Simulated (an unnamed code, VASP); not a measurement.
One calculation of RbBr, two programs

```
CELL_PARAMETERS angstrom
0.00000 3.49605 3.42750
3.49605 0.00000 3.42750
3.49605 3.49605 0.00000
ATOMIC_POSITIONS crystal
Rb 0.00000 0.00000 0.00000
Br 0.50000 0.50000 0.50000
```

Change from the starting cell: equal xx and yy strain of +2 %, crystal datasets.

Alike in both runs: task electric field gradients; functional PBEsol; k mesh 7 × 7 × 7; occupations fermi-dirac, width 0.03 eV; no spin polarisation.

```csv
,VASP,unnamed code
version,VASP 6.6.1,unnamed code
potentials or method,"VASP PAW PBE potentials, release 64 (Rb_sv, Br), cutoff 520 eV","all-electron PAW with datasets made for the crystal, scalar-relativistic"
```

The unnamed code gave:

| Item | Value |
| --- | --- |
| gap on the k mesh at the Fermi level (eV) | 4.11 |
| pressure (GPa) | -0.5 |
| traceless stress, the component that is largest in VASP (GPa) | 0.31 |
| size of Vzz on the site where it differs most (V/Å²) | 6.8 |

Task: What did VASP give for the same quantities?

Result: gap on the k mesh at the Fermi level (eV): 4.11; pressure (GPa): -0.5; traceless stress, the component that is largest in VASP (GPa): 0.32; size of Vzz on the site where it differs most (V/Å²): 5.9.

VASP's potentials were made for PBE, not for PBEsol. The unnamed code ran all-electron here, and VASP with PAW potentials.

How long it took:

|  | VASP | unnamed code |
| --- | --- | --- |
| wall time | not given | 3.9 s |
| run on | 1 core | 1 thread |
| processor | Intel Xeon Platinum 8259CL (Skylake/Cascade Lake) | Arm Neoverse V2 |
| launch command | `mpirun -np 1 vasp_std > vasp.out` | `dft run input.yaml --threads 1 --pin off --max-ram 3072MiB --backend cpu --events-out ev --progress --plain --runs-dir out` |

Each run was timed once on a shared host, so it is rough. A run may also have computed things that aren't shown. The unnamed code was a development build.
